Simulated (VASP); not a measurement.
The system is MgS.

```
CELL_PARAMETERS angstrom
0.00000 2.60152 2.60152
2.60152 0.00000 2.60152
2.60152 2.60152 0.00000
ATOMIC_POSITIONS crystal
Mg 0.00000 0.00000 0.00000
S 0.50000 0.50000 0.50000
```

Base run:

| Property | Result |
| --- | --- |
| Program | VASP 6.6.1 |
| Functional | r2SCAN |
| Potentials or basis | VASP PAW PBE potentials, release 64 (Mg, S) |
| Cutoff | 660 eV |
| k mesh | 6 × 6 × 6 |
| Occupations | gaussian, width 0.01 eV |
| Spin | no spin polarisation |

Its results: band gap on the k mesh 3.43 eV (least direct gap 4.62 eV); pressure -0.4 GPa.

The run is repeated on the same cell with these changes: functional from r2SCAN to LDA; potentials or basis from VASP PAW PBE potentials, release 64 (Mg, S) to VASP PAW LDA potentials, release 64 (Mg, S); cutoff from 660 eV to 600 eV. What comes out?

Band gap on the k mesh 2.56 eV (least direct gap 3.49 eV); pressure -3.8 GPa.

Caveats: the PAW data sets were made with another functional, which shifts forces and pressure a little (at least some runs); the cell stands under tension (at least some runs).

A k mesh can miss the band edges.

Wall times with 2 atoms in the input: LDA single point, 9.8 s on one MPI rank of Intel Xeon (Emerald Rapids); r2SCAN single point, 49 s on one MPI rank of Intel Xeon 8481C. Launch command: `mpirun -np 1 vasp_std > vasp.out`. This isn't a like-for-like benchmark. The hosts were shared with other jobs.
